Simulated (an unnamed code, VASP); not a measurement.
## Two plane-wave programs on Mg2Ti3O3

```
CELL_PARAMETERS angstrom
-2.74282 2.74282 4.11272
2.74282 -2.74282 4.11272
2.74282 2.74282 -4.11272
ATOMIC_POSITIONS crystal
Mg 0.70687 0.70687 0.00000
Mg 0.29313 0.29313 0.00000
Ti 0.75000 0.25000 0.50000
Ti 0.25000 0.75000 0.50000
Ti 0.00000 0.00000 0.00000
O 0.50000 0.50000 0.00000
O 0.50000 0.00000 0.50000
O 0.00000 0.50000 0.50000
```

Alike in both runs: functional PBE; k mesh 4 × 4 × 4; occupations gaussian, width 0.2 eV; collinear spin.

The unnamed code relaxed the structure, and its values are those at the end. VASP's run is a single point on that final structure, the one shown.

|  | VASP | unnamed code |
| --- | --- | --- |
| version | VASP 6.6.1 | unnamed code |
| potentials or method | VASP PAW PBE potentials, release 64 (Mg_sv, Ti_sv, O) | scalar-relativistic, plane waves, PAW |
| plane-wave cutoff (eV) | 840 | 420 |
| valence electrons in the cell | 74 | 74 |

VASP gave:

```
gap on the k mesh at the Fermi level (eV) : none
pressure (GPa)                            : 0.3
rms of the force components (eV/Å)        : 0.027
net moment per atom (μB)                  : 0.00
```

Q: What did the unnamed code give for the same quantities?

A: gap on the k mesh at the Fermi level (eV): none; pressure (GPa): 0.2; rms of the force components (eV/Å): 0.009; net moment per atom (μB): 0.00.

A gap of «none» marks a metal or a gap that the smearing closes. The unnamed code's warnings: seeded moment not kept.

The k mesh is coarse, so the values compare programs but aren't converged.

Run times:

|  | unnamed code | VASP |
| --- | --- | --- |
| wall time | 86 s | not given |
| run on | 1 thread | 1 core |
| processor | Intel Xeon 6975P-C (Granite Rapids) | Intel Xeon Platinum 8259CL (Skylake/Cascade Lake) |
| launch command | `dft run input.yaml --threads 1 --pin off --max-ram 2560MiB --backend cpu --events-out ev --progress --plain --runs-dir out` | `mpirun -np 1 vasp_std > vasp.out` |

Each run was timed once on a shared host, so it is rough. The unnamed code's time covers its whole relaxation, of 8 steps. The unnamed code was a development build. These times show the scale of the cost.
